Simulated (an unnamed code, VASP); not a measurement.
One calculation of Si2W, two programs

File INCAR:

```
SYSTEM = Si2W
PREC = Accurate ; ENCUT = 500
EDIFF = 1E-6 ; ISMEAR = -1
SIGMA = 0.02 ; LREAL = .FALSE.
LASPH = .TRUE. ; NELM = 120
ALGO = Normal ; ISIF = 2
LWAVE = .FALSE. ; LCHARG = .FALSE.
GGA = PS ; NBANDS = 43
GGA_COMPAT = .FALSE.
```

File KPOINTS:

```
Automatic mesh
0
G
  6 6 4
  0 0 0
```

POSCAR

```
Si2W
1.0
    4.6168523821      0.0000000000      0.0000000000
   -2.3084261911      3.9983114484      0.0000000000
    0.0000000000      0.0000000000      6.6532220000
W Si
3 6
Direct
    0.5000000000      0.0000000000      0.5000000000
    0.5000000000      0.5000000000      0.8333333333
    0.0000000000      0.5000000000      0.1666666667
    0.3272520000      0.1636260000      0.1666666667
    0.8363740000      0.1636260000      0.8333333333
    0.1636260000      0.3272520000      0.5000000000
    0.6727480000      0.8363740000      0.1666666667
    0.1636260000      0.8363740000      0.8333333333
    0.8363740000      0.6727480000      0.5000000000
```

File input.yaml:

```yaml
crystal:
  lattice:
    - [4.6168523821, 0.0, 0.0]
    - [-2.3084261911, 3.9983114484, 0.0]
    - [0.0, 0.0, 6.653222]
  atoms:
    - { symbol: W, position: [0.5, 0.0, 0.5] }
    - { symbol: W, position: [0.5, 0.5, 0.8333333333] }
    - { symbol: W, position: [0.0, 0.5, 0.1666666667] }
    - { symbol: Si, position: [0.327252, 0.163626, 0.1666666667] }
    - { symbol: Si, position: [0.836374, 0.163626, 0.8333333333] }
    - { symbol: Si, position: [0.163626, 0.327252, 0.5] }
    - { symbol: Si, position: [0.672748, 0.836374, 0.1666666667] }
    - { symbol: Si, position: [0.163626, 0.836374, 0.8333333333] }
    - { symbol: Si, position: [0.836374, 0.672748, 0.5] }
kpoints:
  mp_grid: { grid: [6, 6, 4] }
  band_path:
    path:
      - [[0.0, 0.0, 0.0], [0.4999999999996, -6.746778040077e-12, 0.0], [0.3333333333331, 0.3333333333268, 0.0], [0.0, 0.0, 0.0], [0.0, 0.0, 0.5], [0.4999999999996, -6.746778040077e-12, 0.5], [0.3333333333331, 0.3333333333268, 0.5], [0.0, 0.0, 0.5]]
      - [[0.4999999999996, -6.746778040077e-12, 0.5], [0.4999999999996, -6.746778040077e-12, 0.0]]
      - [[0.3333333333331, 0.3333333333268, 0.5], [0.3333333333331, 0.3333333333268, 0.0]]
    npoints: 10
hamiltonian:
  xc: pbesol
scf:
  occupations: { method: fermi_dirac, width: 0.02 }
  n_extra_bands: 6
output:
  forces: true
  stress: true
  eigenvalues: true
```

Alike in both runs: functional PBEsol; k mesh 6 × 6 × 4; occupations fermi-dirac, width 0.02 eV; no spin polarisation.

```csv
,VASP,unnamed code
version,VASP 6.6.1,unnamed code
potentials or method,"VASP PAW PBE potentials, release 64 (W_sv, Si)",unnamed-code PAW
plane-wave cutoff (eV),500,420
valence electrons in the cell,66,66
task,single point,band structure
```

VASP gave:

```
gap on the k mesh at the Fermi level (eV)                     : 0.01
least direct gap on the mesh (eV)                             : 0.63
pressure (GPa)                                                : -5.3
traceless stress, the component that is largest in VASP (GPa) : -0.02
rms of the force components (eV/Å)                            : 0.016
```

Q: Which values does the unnamed code return?

A: gap on the k mesh at the Fermi level (eV): 0.01; least direct gap on the mesh (eV): 0.63; pressure (GPa): -5.6; traceless stress, the component that is largest in VASP (GPa): -0.06; rms of the force components (eV/Å): 0.017.

VASP's potentials were made for PBE, not for PBEsol. Atom by atom the forces differ by 0.001 eV/Å (rms over components). The functional is the same, so the differences come from potentials, cutoffs and numerics.

Neither program's run includes spin-orbit coupling.

Run times:

|  | VASP | unnamed code |
| --- | --- | --- |
| wall time | not given | 11 s |
| run on | 1 core | 2 threads |
| processor | Intel Xeon 8259CL | AMD EPYC 7R13 (Zen 3) |
| launch command | `mpirun -np 1 vasp_std > vasp.out` | `dft run input.yaml --threads 2 --pin off --max-ram 20275MiB --backend cpu --events-out ev --progress --plain --runs-dir out` |

Each time is that of a single run on a host shared with other jobs, which can slow it. A time includes anything else that the run computed. The unnamed code was a development build.
